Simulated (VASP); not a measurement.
Input of a VASP 6.6.1 run:

File INCAR:

```
PREC     = Accurate       # precision mode
ENCUT    = 520            # plane-wave cutoff, eV
EDIFF    = 1E-7           # SCF threshold, eV
ISMEAR   = 0              # smearing method
SIGMA    = 0.1            # smearing width, eV
LREAL    = F              # projectors in reciprocal space
LASPH    = T              # aspherical terms in the spheres
NELM     = 80             # most SCF steps
ALGO     = Fast           # electronic algorithm
ISIF     = 2              # what is computed and relaxed
LWAVE    = F              # write WAVECAR
LCHARG   = F              # write CHGCAR
GGA      = PE             # functional
NBANDS   = 10             # bands
```

KPOINTS

```
regular mesh
0
Gamma
  4 4 4
```

File POSCAR:

```
Cs
1.0
    5.1472293403      0.0000000000      0.0000000000
    0.0000000000      5.1472293403      0.0000000000
    0.0000000000      0.0000000000      5.4938078215
Cs
1
Direct
    0.5000000000      0.5000000000      0.0000000000
```

Potentials or basis: VASP PAW PBE potentials, release 64 (Cs_sv).

The run is started by

```bash
$ cat potpaw_PBE.64/Cs_sv/POTCAR > POTCAR
$ mpirun -np 1 vasp_std > vasp.out
```

(1) Predict the band gap on the k mesh.

(2) What does it give for the pressure?

Answers

(1) zero (an odd number of electrons rules out a gap without spin polarisation).

(2) -0.1 GPa.

Caveat: spin-orbit coupling is left out, which moves the levels of the heavy elements.

Timing: the PBE single point behind this needed 23 s on one MPI rank of Intel Xeon 8259CL. The host was shared with other jobs.
